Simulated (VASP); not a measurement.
# CaO (I-4m2) in VASP: single point with r2SCAN

Aim: the single point of CaO with r2SCAN.

Program: VASP 6.6.1. These are calculated values, not measurements. Logs are shortened: lines on timing, memory, paths and dates and some standing lists are left out, and cuts for length are marked.

## Step 1: The cell of the first run

The structure is tetragonal, space group I-4m2 (No. 119). Conventional cell: a = 3.594 Å, b = 3.594 Å, c = 5.410 Å, α = 90.00°, β = 90.00°, γ = 90.00°. Ca (site symmetry -4m2) has 4 O at 2.25 Å within 3.0 Å. O (site symmetry -4m2) has 4 Ca at 2.25 Å within 3.0 Å.

## Step 2: Single point, r2SCAN (epitaxial xy strain -2.5%)

POSCAR

```
CaO
1.0
    0.0000000000      2.5415634481      2.7051821115
    2.5415634481      0.0000000000      2.7051821115
    2.5415634481      2.5415634481      0.0000000000
Ca O
1 1
Direct
    0.0000000000      0.0000000000      0.0000000000
    0.2500000000      0.2500000000      0.2500000000
```

INCAR.step1

```
SYSTEM = CaO
PREC = Accurate
ENCUT = 1480
ISMEAR = 0
SIGMA = 0.01
LREAL = .False.
LASPH = .True.
NELM = 120
NBANDS = 15
GGA = PE
ALGO = Normal
EDIFF = 1E-5
LWAVE = .True.
LCHARG = .False.
GGA_COMPAT = .False.
```

INCAR.step2

```
SYSTEM = CaO
PREC = Accurate
ENCUT = 1480
EDIFF = 1E-6
ISMEAR = 0
SIGMA = 0.01
LREAL = .False.
LASPH = .True.
NELM = 120
ALGO = Normal
ISIF = 2
LWAVE = .False.
LCHARG = .False.
METAGGA = R2SCAN
LMIXTAU = .True.
NBANDS = 15
ISTART = 1
GGA_COMPAT = .False.
```

KPOINTS

```
regular mesh
0
Gamma
  8 8 8
  0 0 0
```

Potentials or basis: VASP PAW PBE potentials, release 64 (Ca_sv, O_h).

Launch:

```sh
$ cat potpaw_PBE.64/Ca_sv/POTCAR potpaw_PBE.64/O_h/POTCAR > POTCAR
$ cp INCAR.step1 INCAR
$ mpirun -np 1 vasp_std > vasp.out
$ cp INCAR.step2 INCAR
$ mpirun -np 1 vasp_std > vasp.out
```

OUTCAR:

```text
SYSTEM = CaO
   PREC = Accurate
   ENCUT = 1480
   EDIFF = 1E-6
   ISMEAR = 0
   LREAL = .False.
   LASPH = .True.
   NELM = 120
   ISIF = 2
   METAGGA = R2SCAN
   ISTART = 1

 ion  position               nearest neighbor table
   1  0.000  0.000  0.000-   2 2.25   2 2.25   2 2.25   2 2.25
   2  0.250  0.250  0.250-   1 2.25   1 2.25   1 2.25   1 2.25

  LATTYP: Found a body centered tetragonal cell.
 ALAT       =     3.5943134979
 C/A-ratio  =     1.5052566300

  Lattice vectors:

 A1 = (  -2.5415634481,   0.0000000000,   2.7051821115)
 A2 = (   2.5415634481,   0.0000000000,   2.7051821115)
 A3 = (   0.0000000000,   2.5415634481,  -2.7051821115)

Analysis of symmetry for initial positions (statically):
=====================================================================
 Subroutine PRICEL returns:
 Original cell was already a primitive cell.

 Routine SETGRP: Setting up the symmetry group for a
 body centered tetragonal supercell.

 Subroutine GETGRP returns: Found  8 space group operations
 (whereof  8 operations were pure point group operations)
 out of a pool of 16 trial point group operations.

The static configuration has the point symmetry D_2d.

Analysis of symmetry for dynamics (positions and initial velocities):
=====================================================================
 Subroutine PRICEL returns:
 Original cell was already a primitive cell.

 Routine SETGRP: Setting up the symmetry group for a
 body centered tetragonal supercell.

 Subroutine GETGRP returns: Found  8 space group operations
 (whereof  8 operations were pure point group operations)
 out of a pool of 16 trial point group operations.

The dynamic configuration has the point symmetry D_2d.

 Subroutine INISYM returns: Found  8 space group operations
 (whereof  8 operations are pure point group operations),
 and found     1 'primitive' translations

----------------------------------------------------------------------------------------

                                     Primitive cell

  volume of cell :      34.9485

  direct lattice vectors                    reciprocal lattice vectors
     0.000000000  2.541563448  2.705182112    -0.196729301  0.196729301  0.184830440
     2.541563448  0.000000000  2.705182112     0.196729301 -0.196729301  0.184830440
     2.541563448  2.541563448  0.000000000     0.196729301  0.196729301 -0.184830440

  length of vectors
     3.711812902  3.711812902  3.594313498     0.334016657  0.334016657  0.334016657

  position of ions in fractional coordinates (direct lattice)
[... 91 lines left out ...]
   NUPDOWN=      -1.0000    fix difference up-down
   EMIN   =  10.00;   EMAX   =-10.00  energy-range for DOS
   EFERMI =   0.00;   METHOD = LEGACY
   ISMEAR =     0;   SIGMA  =   0.01  broadening in eV -4-tet -1-fermi 0-gaus
   EFERMI_NEDOS =   21; number of points for ismear=-14 and -15
   IALGO  =     38    algorithm
   IMIX   =      4    mixing-type and parameters
     AMIX     =   0.40;   BMIX     =  1.00
     AMIX_MAG =   1.60;   BMIX_MAG =  1.00
  volume/ion in A,a.u.               =      17.47       117.92
  Fermi-wavevector in a.u.,A,eV,Ry     =   1.261746  2.384355 21.660524  1.592004
  Thomas-Fermi vector in A             =   2.395190
   LORBIT       =      0    0 simple, 1 ext, 2 COOP (PROOUT), +10 PAW based schemes
   METAGGA = R2SCAN    functional components
   LHFCALC =     F    Hartree Fock is set to
   AEXX    =    0.0000 exact exchange contribution
   IVDW    =     0    specifies the selected vdW correction
   LEPSILON=     F    determine dielectric tensor
   LRPA    =     F    only Hartree local field effects (RPA)
 non-spin polarized calculation
 Gauss-broadening in eV      SIGMA  =   0.01
  energy-cutoff  :     1480.00
  volume of cell :       34.95
 maximum number of plane-waves:      4538
   NGX = 23   NGY = 23   NGZ = 23

 number of electron      16.0000000 magnetization

 Free energy of the ion-electron system (eV)
  ---------------------------------------------------
  ext. energy  EPLUGINS =         0.00000000
  ---------------------------------------------------
  free energy    TOTEN  =       -18.94550269 eV

  energy without entropy =      -18.94550269  energy(sigma->0) =      -18.94550269

 E-fermi :   0.6663     XC(G=0):  -9.6494

 val. band max:        0.4927793145   @ k =   0.5000   0.5000   0.0000
 cond. band min:       4.2092044440   @ k =   0.0000   0.0000   0.0000
 fundamental gap:      3.7164251295
 Fermi energy:         0.6662835242

 k-point     1 :       0.0000    0.0000    0.0000
  band No.  band energies     occupation
      1     -38.0860      2.00000
      2     -18.1481      2.00000
      3     -18.1481      2.00000
      4     -18.1297      2.00000
      5     -15.3441      2.00000
      6      -0.2465      2.00000
      7      -0.1873      2.00000
      8      -0.1873      2.00000
      9       4.2092      0.00000
     10       8.8719      0.00000
     11       9.3699      0.00000
     12      10.3877      0.00000
     13      10.9747      0.00000
     14      10.9747      0.00000
[... 401 lines left out ...]
      2     -18.8105      2.00000
      3     -18.2243      2.00000
      4     -18.2035      2.00000
      5     -14.6780      2.00000
      6      -0.6553      2.00000
      7      -0.0392      2.00000
      8       0.0920      2.00000
      9       6.6882      0.00000
     10       8.0885      0.00000
     11       9.2072      0.00000
     12      10.0761      0.00000
     13      10.7939      0.00000
     14      11.1779      0.00000
     15      13.6468      0.00000

 [... further k-points ...]

------------------------ aborting loop because EDIFF is reached ----------------------------------------

  FORCE on cell =-STRESS in cart. coord.  units (eV):
  Direction    XX          YY          ZZ          XY          YZ          ZX
  --------------------------------------------------------------------------------------
  -------------------------------------------------------------------------------------
  Total        0.4750790      0.4750790      0.2023758      0.0000000     -0.0000000      0.0000000
  in kB       21.7795042     21.7795042      9.2777089      0.0000000     -0.0000000      0.0000000
  external PRESSURE =      17.6122391 kB  Pullay stress =       0.0000000 kB

 VOLUME and BASIS-vectors are now :
 -----------------------------------------------------------------------------
  energy-cutoff  :     1480.00
  volume of cell :       34.95
      direct lattice vectors                 reciprocal lattice vectors
     0.000000000  2.541563448  2.705182112    -0.196729301  0.196729301  0.184830440
     2.541563448  0.000000000  2.705182112     0.196729301 -0.196729301  0.184830440
     2.541563448  2.541563448  0.000000000     0.196729301  0.196729301 -0.184830440

 POSITION                                       TOTAL-FORCE (eV/Angst)
 -----------------------------------------------------------------------------------
      0.00000      0.00000      0.00000         0.000000      0.000000      0.000000
      1.27078      1.27078      1.35259        -0.000000     -0.000000      0.000000
 -----------------------------------------------------------------------------------
    total drift:                                0.000000      0.000000      0.000000

  FREE ENERGIE OF THE ION-ELECTRON SYSTEM (eV)
  ---------------------------------------------------
  free  energy   TOTEN  =       -18.9455026943 eV

  energy  without entropy=      -18.9455026943  energy(sigma->0) =      -18.94550269
```

Wall time 5.7 min (1 thread of Intel Xeon Platinum 8488C (Sapphire Rapids), shared host); peak memory 0.47 GiB.

What came out:

* Free energy: -18.9455 eV
* Pressure: 1.8 GPa
* Band gap on the k mesh: 3.72 eV (least direct gap 4.40 eV)

Stress tensor (GPa, compression positive):
```
2.18 0.00 0.00
0.00 2.18 0.00
0.00 0.00 0.93
```

Caveat: the cell differs from its parent crystal (epitaxial xy strain -2.5%); the structure was generated, so it needn't be the stable form of CaO; the PAW data sets were made with another functional, which shifts forces and pressure a little. A k mesh can miss the band edges.
